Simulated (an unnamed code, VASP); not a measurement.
**GeAs4 in VASP and in the unnamed code**

```
CELL_PARAMETERS angstrom
3.68524 -4.97891 0.00000
3.68524 4.97891 0.00000
0.00000 0.00000 4.61364
ATOMIC_POSITIONS crystal
Ge 0.50000 0.50000 0.14262
As 0.27085 0.27085 0.73909
As 0.72915 0.72915 0.73909
As 0.33060 0.66940 0.54705
As 0.66940 0.33060 0.54705
```

Alike in both runs: functional PBE; k mesh 4 × 4 × 4; occupations gaussian, width 0.1 eV; no spin polarisation.

The unnamed code relaxed the structure, and its values are those at the end. VASP's run is a single point on that final structure, the one shown.

|  | VASP | unnamed code |
| --- | --- | --- |
| version | VASP 6.6.1 | unnamed code |
| potentials or method | VASP PAW PBE potentials, release 64 (Ge_d, As_d) | scalar-relativistic, plane waves, PAW |
| plane-wave cutoff (eV) | 550 | 420 |
| valence electrons in the cell | 74 | 74 |

The unnamed code gave:

```
gap on the k mesh at the Fermi level (eV) : 0.57
least direct gap on the mesh (eV)         : 0.67
pressure (GPa)                            : 0.0
rms of the force components (eV/Å)        : 0.009
```

**Question.** What did VASP give for the same quantities?

**Answer.** gap on the k mesh at the Fermi level (eV): 0.57; least direct gap on the mesh (eV): 0.67; pressure (GPa): 0.1; rms of the force components (eV/Å): 0.013.

Cost of the runs:

- unnamed code: 144 s of wall time on 1 thread of an AMD EPYC 7R43 (Zen 3), started by `dft run input.yaml --threads 1 --pin off --max-ram 2560MiB --backend cpu --events-out ev --progress --plain --runs-dir out`.

Each run was timed once on a shared host, so it is rough. The unnamed code's time covers its whole relaxation, of 10 steps. The unnamed code was a development build.
